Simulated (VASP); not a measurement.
Input of a VASP 6.6.1 run:

Contents of INCAR:

```
ALGO = Normal
DIPOL = 0.5 0.5 0.500
EDIFF = 1E-6
EDIFFG = -0.01
ENCUT = 520
GGA = PE
IBRION = 2
IDIPOL = 3
ISIF = 2
ISMEAR = -1
LASPH = T
LCHARG = F
LDIPOL = T
LREAL = F
LWAVE = F
NELM = 100
NSW = 32
PREC = Accurate
SIGMA = 0.1
```

The input KPOINTS:

```
k-points
0
Gamma
  10 10 1
```

POSCAR

```
Mo
1.0
    4.4701026544      0.0000000000      0.0000000000
   -2.2350513272      3.8712224563      0.0000000000
    0.0000000000      0.0000000000     17.8249000000
Mo
3
Direct
    0.1666666667      0.3333333333      0.4756513290
    0.5000000000      1.0000000000      0.5000000022
    0.8333333333      0.6666666667      0.5243486685
```

Potentials or basis: VASP PAW PBE potentials, release 64 (Mo_sv).

Command:

```bash
$ cat potpaw_PBE.64/Mo_sv/POTCAR > POTCAR
$ mpirun -np 1 vasp_std > vasp.out
```

Q: Predict the band gap on the k mesh.

A: Zero (bands 21 and 22 overlap by 0.44 eV).

Q: Predict the energy gained by relaxing.

A: 0.0 meV/atom.

Final structure:
```
CELL_PARAMETERS angstrom
4.47010 0.00000 0.00000
-2.23505 3.87122 0.00000
0.00000 0.00000 17.82490
ATOMIC_POSITIONS crystal
Mo 0.16667 0.33333 0.47551
Mo 0.50000 0.00000 0.50000
Mo 0.83333 0.66667 0.52449
```

The PBE relaxation behind this (3 atoms in its input) took 5.4 min of wall time on one MPI rank of virtual AMD Turin. The host was shared with other jobs, which can slow a run.
